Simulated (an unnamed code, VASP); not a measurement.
ZnSe: VASP beside the unnamed code

The input INCAR:

```
  PREC = Accurate
  ENCUT = 600
  EDIFF = 1E-6
  ISMEAR = 0
  SIGMA = 0.1
  LREAL = False
  LASPH = True
  NELM = 60
  ALGO = Normal
  ISIF = 3
  LWAVE = False
  LCHARG = False
  GGA = PE
  IBRION = 2
  NSW = 90
  EDIFFG = -0.04
```

File KPOINTS:

```
regular mesh
0
Gamma
  4 4 6
```

The input POSCAR:

```
ZnSe
1.0
    6.5391931700      0.0000000000      0.0000000000
    0.0000000000      6.5391931700      0.0000000000
    0.0000000000      0.0000000000      3.5698289900
Zn Se
4 4
Direct
    0.6692432600      0.6692432600      0.5000000000
    0.1692432600      0.8307567400      0.2500000000
    0.3307567400      0.3307567400      0.0000000000
    0.8307567400      0.1692432600      0.7500000000
    0.8307567400      0.8307567400      0.0000000000
    0.3307567400      0.6692432600      0.7500000000
    0.1692432600      0.1692432600      0.5000000000
    0.6692432600      0.3307567400      0.2500000000
```

Input for the unnamed code:

```yaml
crystal:
  lattice:
    - [6.53919317, 0.0, 0.0]
    - [0.0, 6.53919317, 0.0]
    - [0.0, 0.0, 3.56982899]
  atoms:
    - { symbol: Zn, position: [0.66924326, 0.66924326, 0.5] }
    - { symbol: Zn, position: [0.16924326, 0.83075674, 0.25] }
    - { symbol: Zn, position: [0.33075674, 0.33075674, 0.0] }
    - { symbol: Zn, position: [0.83075674, 0.16924326, 0.75] }
    - { symbol: Se, position: [0.83075674, 0.83075674, 0.0] }
    - { symbol: Se, position: [0.33075674, 0.66924326, 0.75] }
    - { symbol: Se, position: [0.16924326, 0.16924326, 0.5] }
    - { symbol: Se, position: [0.66924326, 0.33075674, 0.25] }
basis:
  ecutwfc: 420
kpoints:
  mp_grid: { grid: [4, 4, 6] }
hamiltonian:
  xc: pbe
scf:
  occupations: { method: gaussian, width: 0.1 }
  lower_state_search: "off"
output:
  forces: true
  stress: true
  eigenvalues: true
relax:
  adjacent_minimum: "off"
  f_tol: 0.04
  max_steps: 70
  cell: { stress_tol: 0.4 }
```

Alike in both runs: task relaxation of cell and atoms; functional PBE; k mesh 4 × 4 × 6; occupations gaussian, width 0.1 eV; no spin polarisation.

|  | VASP | unnamed code |
| --- | --- | --- |
| version | VASP 6.6.1 | unnamed code |
| potentials or method | VASP PAW PBE potentials, release 64 (Zn, Se), cutoff 600 eV | scalar-relativistic, plane waves, PAW |
| valence electrons in the cell | 72 | 112 |

VASP gave:

* gap on the k mesh at the Fermi level, each at its own relaxed structure (eV): 0.64
* relaxed volume (Å³/atom): 23.34
* relaxed length of the cell vector where the two differ most in proportion (Å): 3.862

Q: What did the unnamed code give for the same quantities?

A: gap on the k mesh at the Fermi level, each at its own relaxed structure (eV): 0.66; relaxed volume (Å³/atom): 23.22; relaxed length of the cell vector where the two differ most in proportion (Å): 3.851.

VASP's potentials hold 72 valence electrons a cell and the unnamed code's 112, so a difference there can come from the potentials and not from the codes.

Noted on VASP's run: the volume moved by over 15 %.

Cost of the runs:

- unnamed code: 173 s of wall time on 1 thread of an Arm Neoverse V2, started by `dft run input.yaml --threads 1 --pin off --max-ram 2560MiB --backend cpu --events-out ev --progress --plain --runs-dir out`.

Each time is that of a single run on a host shared with other jobs, which can slow it. The unnamed code's time covers its whole relaxation, of 6 steps. The unnamed code was a development build.
